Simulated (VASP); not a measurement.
# Ba4Ge3S9Cl2 (P6_3) in VASP: notebook, part 2 of 2

VASP 6.6.1. The steps go on from the part before.

### 3 Electric field gradients, PBE

Contents of INCAR:

```
SYSTEM = Ba4Ge3S9Cl2
PREC = Accurate
ENCUT = 520
EDIFF = 1E-8
ISMEAR = -1
SIGMA = 0.02
LREAL = Auto
LASPH = .True.
NELM = 100
ALGO = Normal
ISIF = 2
LWAVE = .False.
LCHARG = .False.
GGA = PE
LEFG = .True.
NBANDS = 174
LUSENCCL = .False.
```

Contents of KPOINTS:

```
Automatic mesh
0
Gamma
  4 4 3
  0 0 0
```

Contents of POSCAR:

```
Ba4Ge3S9Cl2
1.0
    9.8200000000      0.0000000000      0.0000000000
   -4.9100000000      8.5043694652      0.0000000000
    0.0000000000      0.0000000000     12.0544000000
Ba Ge S Cl
8 6 18 4
Direct
    0.6708672736      0.9238075829      0.0250291460
    0.7470596907      0.6708672736      0.5250291460
    0.0761924171      0.7470596907      0.0250291460
    0.3291327264      0.0761924171      0.5250291460
    0.2529403093      0.3291327264      0.0250291460
    0.9238075829      0.2529403093      0.5250291460
    0.6666666667      0.3333333333      0.2078762816
    0.3333333333      0.6666666667      0.7078762816
    0.8864047132      0.3323166986      0.8574454540
    0.5540880147      0.8864047132      0.3574454540
    0.6676833014      0.5540880147      0.8574454540
    0.1135952868      0.6676833014      0.3574454540
    0.4459119853      0.1135952868      0.8574454540
    0.3323166986      0.4459119853      0.3574454540
    0.9173420862      0.3399802751      0.0374535076
    0.5773618111      0.9173420862      0.5374535076
    0.6600197249      0.5773618111      0.0374535076
    0.0826579138      0.6600197249      0.5374535076
    0.4226381889      0.0826579138      0.0374535076
    0.3399802751      0.4226381889      0.5374535076
    0.7533871465      0.0721967979      0.2681704159
    0.6811903486      0.7533871465      0.7681704159
    0.9278032021      0.6811903486      0.2681704159
    0.2466128535      0.9278032021      0.7681704159
    0.3188096514      0.2466128535      0.2681704159
    0.0721967979      0.3188096514      0.7681704159
    0.6653650992      0.1139071518      0.7938197321
    0.5514579474      0.6653650992      0.2938197321
    0.8860928482      0.5514579474      0.7938197321
    0.3346349008      0.8860928482      0.2938197321
    0.4485420526      0.3346349008      0.7938197321
    0.1139071518      0.4485420526      0.2938197321
    0.3333333333      0.6666666667      0.9677706714
    0.6666666667      0.3333333333      0.4677706714
    0.0000000000      0.0000000000     -0.0081317199
    0.0000000000      0.0000000000      0.4918682801
```

Potentials or basis: VASP PAW PBE potentials, release 64 (Ba_sv, Ge_d, S, Cl).

Run with:

```sh
$ cat potpaw_PBE.64/Ba_sv/POTCAR potpaw_PBE.64/Ge_d/POTCAR potpaw_PBE.64/S/POTCAR potpaw_PBE.64/Cl/POTCAR > POTCAR
$ mpirun -np 1 vasp_std > vasp.out
```

OUTCAR:

```text
SYSTEM = Ba4Ge3S9Cl2
   PREC = Accurate
   ENCUT = 520
   EDIFF = 1E-8
   ISMEAR = -1
   LREAL = Auto
   LASPH = .True.
   NELM = 100
   ISIF = 2
   GGA = PE

 ion  position               nearest neighbor table
   1  0.671  0.924  0.025-  35 2.96  33 3.08  21 3.19  17 3.35  27 3.37  19 3.49  22 3.55  15 3.56
                             7 4.60
   2  0.747  0.671  0.525-  36 2.96  34 3.08  22 3.19  18 3.35  28 3.37  20 3.49  23 3.55  16 3.56
                             8 4.60
   3  0.076  0.747  0.025-  35 2.96  33 3.08  23 3.19  19 3.35  29 3.37  15 3.49  24 3.55  17 3.56
                             7 4.60
   4  0.329  0.076  0.525-  36 2.96  34 3.08  24 3.19  20 3.35  30 3.37  16 3.49  25 3.55  18 3.56
                             8 4.60
   5  0.253  0.329  0.025-  35 2.96  33 3.08  25 3.19  15 3.35  31 3.37  17 3.49  26 3.55  19 3.56
                             7 4.60
   6  0.924  0.253  0.525-  36 2.96  34 3.08  26 3.19  16 3.35  32 3.37  18 3.49  21 3.55  20 3.56
                             8 4.60
   7  0.667  0.333  0.208-  34 3.13  21 3.16  23 3.16  25 3.16  15 3.18  19 3.18  17 3.18   1 4.60
                             3 4.60   5 4.60
   8  0.333  0.667  0.708-  33 3.13  24 3.16  26 3.16  22 3.16  18 3.18  16 3.18  20 3.18   4 4.60
                             6 4.60   2 4.60
   9  0.886  0.332  0.857-  26 2.18  15 2.19  29 2.29  27 2.29
[... 13 lines left out ...]
  23  0.928  0.681  0.268-  12 2.18   7 3.16   3 3.19   2 3.55
[... 1646 lines left out ...]
---------------------------------------------------------------------
 ion       V_xx      V_yy      V_zz      V_xy      V_xz      V_yz
---------------------------------------------------------------------
   1     -43.456    12.694    30.763   -24.130    -6.789   -47.682
   2      19.553   -50.316    30.763   -12.249    37.899   -29.721
   3     -22.241    -8.522    30.763    36.378    44.688    17.961
   4     -43.456    12.694    30.763   -24.130     6.789    47.682
   5      19.553   -50.316    30.763   -12.249   -37.899    29.721
   6     -22.241    -8.522    30.763    36.378   -44.688   -17.961
[... 28 lines left out ...]
  35      12.295    12.294   -24.589    -0.001    -0.000    -0.000
  36      12.295    12.294   -24.589    -0.001     0.000     0.000
---------------------------------------------------------------------

 Electric field gradients after diagonalization (V/A^2)
 (convention: |V_zz| > |V_xx| > |V_yy|)
----------------------------------------------------------------------
 ion       V_xx      V_yy      V_zz     asymmetry (V_yy - V_xx)/ V_zz
----------------------------------------------------------------------
   1     -60.044   -11.160    71.203       0.687
   2     -60.044   -11.160    71.203       0.687
   3     -60.043   -11.160    71.203       0.687
   4     -60.044   -11.160    71.203       0.687
   5     -60.044   -11.160    71.203       0.687
   6     -60.043   -11.160    71.203       0.687
[... 28 lines left out ...]
  35      12.295    12.294   -24.589       0.000
  36      12.295    12.294   -24.589       0.000
----------------------------------------------------------------------

           NMR quadrupolar parameters

 Cq : quadrupolar parameter    Cq=e*Q*V_zz/h
 eta: asymmetry parameters     (V_yy - V_xx)/ V_zz
 Q  : nuclear electric quadrupole moment in mb (millibarn)
----------------------------------------------------------------------
 ion       Cq(MHz)       eta       Q (mb)
----------------------------------------------------------------------
   1       0.172       0.687       1.000
   2       0.172       0.687       1.000
   3       0.172       0.687       1.000
   4       0.172       0.687       1.000
   5       0.172       0.687       1.000
   6       0.172       0.687       1.000
[... 28 lines left out ...]
  35      -0.059       0.000       1.000
  36      -0.059       0.000       1.000
----------------------------------------------------------------------
```

stdout:

```text
[vt-gpu-o0-0:11836] opal_ifinit: socket() failed with errno=97
 Offloading initialized ...    1 GPUs detected
 POSCAR found type information on POSCAR BaGeS Cl
 POSCAR found :  4 types and      36 ions
 scaLAPACK will be used selectively (only on CPU)
 LDA part: xc-table for (Slater+PW92), standard interpolation
 POSCAR, INCAR and KPOINTS ok, starting setup
 FFT: planning ... GRIDC
 FFT: planning ... GRID_SOFT
 FFT: planning ... GRID
 WAVECAR not read
 entering main loop
ion   1
     0.0000600     0.3861547     0.4710123    -0.3903270     0.0704360     0.3777498
     0.0000826     0.3861547     0.4710123    -0.3903270     0.0704360     0.3777498
     0.0001137     0.3861547     0.4710123    -0.3903270     0.0704360     0.3777498
     0.0001566     0.3861547     0.4710123    -0.3903270     0.0704360     0.3777498

     0.0000600    22.3635838    43.8932880   -24.6056605     6.2447640    25.9757646
     0.0000826    22.3603527    43.8875960   -24.6021901     6.2438413    25.9722643
     0.0001137    22.3552797    43.8786934   -24.5967422     6.2423919    25.9667833
     0.0001566    22.3473498    43.8648320   -24.5882274     6.2401248    25.9582387
[... 99 lines left out ...]
     0.0000487    -6.5249260    -4.0915247    41.3045513    31.7375421    31.1058109
     0.0000636    -6.5248180    -4.0914563    41.3038589    31.7369914    31.1052757
     0.0000831    -6.5246551    -4.0913528    41.3028138    31.7361611    31.1044687
     0.0001085    -6.5244104    -4.0911972    41.3012447    31.7349158    31.1032585

ion  13
     0.0000487     0.0633608     0.0446561     0.1565493
```

It took 6.5 min on 1 × NVIDIA H100 80GB with 1 thread of Intel Xeon Platinum 8481C at 2.70GHz (Sapphire Rapids), shared host; peak memory 2.3 GiB.

Results:

| Item | Value |
| --- | --- |
| Free energy | -173.4066 eV |
| Pressure | 1.4 GPa |
| Largest force | 0.070 eV/Å |
| Band gap on the k mesh | 2.53 eV (least direct gap 2.56 eV) |
| Largest electric field gradient by atom | Ba +71.2, -11.9 (each value once); Ge -70.4; S +153.2, +158.1, -136.0 (each value once); Cl +2.5, -24.6 (each value once) V/Å² |

Forces in eV/Å, atoms in the order of the input:
```
Ba  -0.035  0.002  0.010
Ba  -0.019 -0.029  0.010
Ba   0.016 -0.031  0.010
Ba   0.035 -0.002  0.010
Ba   0.019  0.029  0.010
Ba  -0.016  0.031  0.010
Ba   0.000  0.000  0.018
Ba   0.000  0.000  0.018
Ge   0.027 -0.001  0.009
Ge   0.014  0.023  0.009
Ge  -0.013  0.024  0.009
Ge  -0.027  0.001  0.009
Ge  -0.014 -0.023  0.009
Ge   0.013 -0.024  0.009
S    0.003 -0.003 -0.064
S    0.004  0.001 -0.064
S    0.001  0.004 -0.064
S   -0.003  0.003 -0.064
S   -0.004 -0.001 -0.064
S   -0.001 -0.004 -0.064
S    0.001 -0.054  0.045
S    0.047 -0.026  0.045
S    0.046  0.028  0.045
S   -0.001  0.054  0.045
S   -0.047  0.026  0.045
S   -0.046 -0.028  0.045
S   -0.017  0.029  0.003
S   -0.033 -0.001  0.003
S   -0.016 -0.029  0.003
S    0.017 -0.029  0.003
S    0.033  0.001  0.003
S    0.016  0.029  0.003
Cl   0.000  0.000  0.003
Cl   0.000  0.000  0.003
Cl   0.000  0.000 -0.033
Cl   0.000  0.000 -0.033
```

Stress tensor (GPa, compression positive):
```
1.48 0.00 0.00
0.00 1.48 0.00
0.00 0.00 1.38
```

Electric field gradients, principal values (V/Å²):
| atom | least | middle | greatest (by size) |
| --- | --- | --- | --- |
| 1 Ba | -11.160 | -60.044 | 71.203 |
| 2 Ba | -11.160 | -60.044 | 71.203 |
| 3 Ba | -11.160 | -60.043 | 71.203 |
| 4 Ba | -11.160 | -60.044 | 71.203 |
| 5 Ba | -11.160 | -60.044 | 71.203 |
| 6 Ba | -11.160 | -60.043 | 71.203 |
| 7 Ba | 5.951 | 5.951 | -11.901 |
| 8 Ba | 5.951 | 5.951 | -11.901 |
| 9 Ge | 10.481 | 59.967 | -70.448 |
| 10 Ge | 10.481 | 59.967 | -70.448 |
| 11 Ge | 10.481 | 59.967 | -70.448 |
| 12 Ge | 10.481 | 59.967 | -70.448 |
| 13 Ge | 10.481 | 59.967 | -70.448 |
| 14 Ge | 10.481 | 59.967 | -70.448 |
| 15 S | -67.973 | -85.189 | 153.162 |
| 16 S | -67.973 | -85.190 | 153.162 |
| 17 S | -67.973 | -85.189 | 153.162 |
| 18 S | -67.973 | -85.189 | 153.162 |
| 19 S | -67.973 | -85.190 | 153.162 |
| 20 S | -67.973 | -85.189 | 153.162 |
| 21 S | -73.391 | -84.681 | 158.072 |
| 22 S | -73.390 | -84.682 | 158.072 |
| 23 S | -73.390 | -84.682 | 158.072 |
| 24 S | -73.391 | -84.681 | 158.072 |
| 25 S | -73.390 | -84.682 | 158.072 |
| 26 S | -73.390 | -84.682 | 158.072 |
| 27 S | 26.054 | 109.926 | -135.979 |
| 28 S | 26.054 | 109.926 | -135.979 |
| 29 S | 26.053 | 109.926 | -135.979 |
| 30 S | 26.054 | 109.926 | -135.979 |
| 31 S | 26.054 | 109.926 | -135.979 |
| 32 S | 26.053 | 109.926 | -135.979 |
| 33 Cl | -1.257 | -1.257 | 2.514 |
| 34 Cl | -1.257 | -1.257 | 2.514 |
| 35 Cl | 12.294 | 12.295 | -24.589 |
| 36 Cl | 12.294 | 12.295 | -24.589 |

Caveat: without QUAD_EFG the Cq values of the log hold for a quadrupole moment of 1 mb, not for the nuclei; spin-orbit coupling is left out, which moves the levels of the heavy elements. A k mesh can miss the band edges.
